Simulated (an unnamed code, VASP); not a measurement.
**Pt4Au: VASP beside the unnamed code**

```
CELL_PARAMETERS angstrom
2.77121 0.00000 0.00000
0.00000 2.77121 0.00000
0.00000 0.00000 23.83820
ATOMIC_POSITIONS crystal
Pt 0.00000 0.00000 0.33825
Pt 0.50000 0.50000 0.41824
Pt 0.50000 0.50000 0.58176
Pt 0.00000 0.00000 0.66175
Au 0.00000 0.00000 0.50000
```

Alike in both runs: task single point; functional PBEsol; k mesh 13 × 13 × 1; occupations fermi-dirac, width 0.08 eV; no spin polarisation.

|  | VASP | unnamed code |
| --- | --- | --- |
| version | VASP 6.6.1 | unnamed code |
| potentials or method | VASP PAW PBE potentials, release 64 (Pt, Au), cutoff 520 eV | all-electron LAPW, scalar-relativistic |

```tsv
	VASP	unnamed code	unnamed code less VASP
rms of the force components (eV/Å)	0.301	0.300	-0.0009
```

VASP's potentials were made for PBE, not for PBEsol. The unnamed code ran all-electron here, and VASP with PAW potentials.

Neither program's run includes spin-orbit coupling.

How long it took:

|  | VASP | unnamed code |
| --- | --- | --- |
| wall time | not given | 245 s |
| run on | 1 core | 2 threads |
| processor | Intel Xeon Platinum 8488C (Sapphire Rapids) | Arm Neoverse V2 |
| launch command | `mpirun -np 1 vasp_std > vasp.out` | `dft run input.yaml --threads 2 --pin off --max-ram 4096MiB --backend cpu --events-out ev --progress --plain --runs-dir out` |

Each run was timed once on a shared host, so it is rough. A time includes anything else that the run computed. The unnamed code was a development build.
